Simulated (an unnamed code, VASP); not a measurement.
**Two plane-wave programs on BaHfO3**

```xyz
5
Lattice="4.1636 0.0000 0.0000 0.0000 4.1636 0.0000 0.0000 0.0000 4.1636" Properties=species:S:1:pos:R:3 pbc="T T T"
Ba    2.0818    2.0818    4.1552
Hf    0.0000    0.0000    2.0734
O     0.0000    2.0818    2.0735
O     2.0818    0.0000    2.0735
O     0.0000    0.0000    4.1553
```

Alike in both runs: task single point; functional PBE; k mesh 6 × 6 × 6; no spin polarisation.

```csv
,VASP,unnamed code
version,VASP 6.6.1,unnamed code
potentials or method,"VASP PAW PBE potentials, release 64 (Ba_sv, Hf_pv, O)","plane waves, PAW"
plane-wave cutoff (eV),520,420
occupations,"gaussian, width 0.01 eV",fixed
valence electrons in the cell,38,54
```

```tsv
	VASP	unnamed code	unnamed code less VASP
gap on the k mesh at the Fermi level (eV)	3.60	3.68	+0.090
pressure (GPa)	4.5	5.1	+0.52
```

VASP's potentials hold 38 valence electrons a cell and the unnamed code's 54, so a difference there can come from the potentials and not from the codes.

Neither program's run includes spin-orbit coupling.

Cost of the runs:

|  | VASP | unnamed code |
| --- | --- | --- |
| wall time | not given | 5.2 s |
| run on | 1 core | 2 threads |
| processor | Intel Xeon 6975P-C (Granite Rapids) | Arm Neoverse V1 |
| launch command | `mpirun -np 1 vasp_std > vasp.out` | `dft run input.yaml --threads 2 --pin off --max-ram 3686MiB --backend cpu --events-out ev --progress --plain --runs-dir out` |

Each time is that of a single run on a host shared with other jobs, which can slow it. A time includes anything else that the run computed. The unnamed code was a development build.
